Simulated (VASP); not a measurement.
Input of a VASP 6.6.1 run:

File INCAR:

```
PREC     = Accurate       # precision mode
ENCUT    = 600            # plane-wave cutoff, eV
EDIFF    = 1E-6           # SCF threshold, eV
ISMEAR   = 0              # smearing method
SIGMA    = 0.01           # smearing width, eV
LREAL    = False          # projectors in reciprocal space
LASPH    = True           # aspherical terms in the spheres
NELM     = 120            # most SCF steps
ALGO     = Normal         # electronic algorithm
ISIF     = 2              # what is computed and relaxed
LWAVE    = False          # write WAVECAR
LCHARG   = True           # write CHGCAR
GGA      = PE             # functional
LELF     = True           # ELF
LVHAR    = True         
NBANDS   = 28             # bands
GGA_COMPAT= False
```

KPOINTS

```
regular mesh
0
Gamma
  4 4 4
```

Contents of POSCAR:

```
SnO
1.0
    3.8136952200      0.0000000000      0.0000000000
    0.0000000000      3.8136952200      0.0000000000
    0.0000000000      0.0000000000      4.8869133000
Sn O
2 2
Direct
    0.5000000000      0.0000000000      0.7646261400
    0.0000000000      0.5000000000      0.2353738600
    0.0000000000      0.0000000000      0.0000000000
    0.5000000000      0.5000000000      0.0000000000
```

Potentials or basis: VASP PAW PBE potentials, release 64 (Sn_d, O).

Run with:

```sh
$ cat potpaw_PBE.64/Sn_d/POTCAR potpaw_PBE.64/O/POTCAR > POTCAR
$ mpirun -np 1 vasp_std > vasp.out
```

(1) Estimate the largest force.

(2) Predict the pressure.

Results:

(1) 0.454 eV/Å.

(2) 3.8 GPa.

Caveat: the cell stands under pressure.

The PBE single point behind this (4 atoms in its input) took 58 s of wall time on one MPI rank of Intel Xeon 8481C. The host was shared, so the time is rough.
